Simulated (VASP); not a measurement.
Input of a VASP 6.6.1 run:

Contents of INCAR:

```
SYSTEM = WS2
PREC = Accurate ; ENCUT = 520
EDIFF = 1E-6 ; ISMEAR = 0
SIGMA = 0.02 ; LREAL = .False.
LASPH = .True. ; NELM = 100
ALGO = Normal ; ISIF = 2
LWAVE = .False. ; LCHARG = .True.
LELF = .True. ; LVHAR = .True.
NBANDS = 35
```

The input KPOINTS:

```
regular mesh
0
Gamma
  12 12 4
  0 0 0
```

File POSCAR:

```
WS2
1.0
    3.1267849874      0.0000000028      0.0000000000
   -1.5633924961      2.7078752298      0.0000000000
    0.0000000000      0.0000000000     12.1627004990
W S
2 4
Direct
    0.3333333333      0.6666666667      0.2500000000
    0.6666666667      0.3333333333      0.7500000000
    0.3333333333      0.6666666667      0.6215753874
    0.6666666667      0.3333333333      0.1215753874
    0.3333333333      0.6666666667      0.8784246126
    0.6666666667      0.3333333333      0.3784246126
```

Potentials or basis: VASP PAW LDA potentials, release 64 (W_sv, S).

Command:

```sh
$ cat potpaw_LDA.64/W_sv/POTCAR potpaw_LDA.64/S/POTCAR > POTCAR
$ mpirun -np 1 vasp_std > vasp.out
```

(1) Predict the band gap on the k mesh.

(2) What does it give for the largest force?

(3) Predict the pressure.

Results:

(1) 0.85 eV (least direct gap 1.89 eV).

(2) 0.049 eV/Å.

(3) 0.4 GPa.

Caveat: spin-orbit coupling is left out, which moves the levels of the heavy elements.

Run time: the LDA single point behind this (6 atoms in its input) needed 70 s on one MPI rank of Intel Xeon 6975P-C (Granite Rapids). The host was shared with other jobs, which can slow a run.
